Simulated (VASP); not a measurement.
Set up this calculation in VASP 6.6.1, as the native input.

```yaml
Task: relaxation of cell and atoms
Functional: LDA
Potentials_or_basis: VASP PAW LDA potentials, release 64 (Ti_sv, B)
Cutoff: 500 eV
k_mesh: 8 × 8 × 8
Occupations: gaussian, width 0.1 eV
Spin: no spin polarisation
Dipole_correction: no
Further_INCAR_settings: ALGO = Normal; EDIFF = 1e-07; IBRION = 2; EDIFFG = -0.05; NSW = 100; ISIF = 3
```

The structure of TiB lies in POSCAR:

```
TiB
1.0
    0.0000000000      2.1010000000      2.1010000000
    2.1010000000      0.0000000000      2.1010000000
    2.1010000000      2.1010000000      0.0000000000
Ti B
1 1
Direct
    0.7500000000      0.7500000000      0.7500000000
    0.0000000000      0.0000000000      0.0000000000
```

These files were run (other wordings do the same):

INCAR

```
SYSTEM = TiB
ALGO = Normal
EDIFF = 1E-7
EDIFFG = -0.05
ENCUT = 500
GGA_COMPAT = .FALSE.
IBRION = 2
ISIF = 3
ISMEAR = 0
LASPH = .TRUE.
LCHARG = .FALSE.
LREAL = .FALSE.
LWAVE = .FALSE.
NELM = 120
NELMIN = 4
NSW = 100
PREC = Accurate
SIGMA = 0.1
```

KPOINTS

```
k-points
0
G
  8 8 8
  0 0 0
```

Potentials or basis: VASP PAW LDA potentials, release 64 (Ti_sv, B).

Launch:

```bash
$ cat potpaw_LDA.64/Ti_sv/POTCAR potpaw_LDA.64/B/POTCAR > POTCAR
$ mpirun -np 1 vasp_std > vasp.out
```

Results of the run:

```
Relaxed volume                        : 14.30 Å³/atom
Relaxed cell                          : a = 3.433 Å, b = 3.433 Å, c = 3.433 Å, α = 60.00°, β = 60.00°, γ = 60.00°
Space group after relaxing (to 0.1 Å) : F-43m (No. 216)
Energy gained by relaxing             : 1202.1 meV/atom
Ionic steps                           : 4
Pressure after relaxing               : -0.1 GPa
Band gap on the k mesh                : zero (an odd number of electrons rules out a gap without spin polarisation)
```

Caveat: the volume moved by over 15 % at a fixed basis, so the end points are rough; an odd number of electrons without spin polarisation forces a metal; a magnetic or distorted state may lie lower.

Wall time 14 s on 1 thread of Intel Xeon 8481C (shared host), peak memory 0.13 GiB.
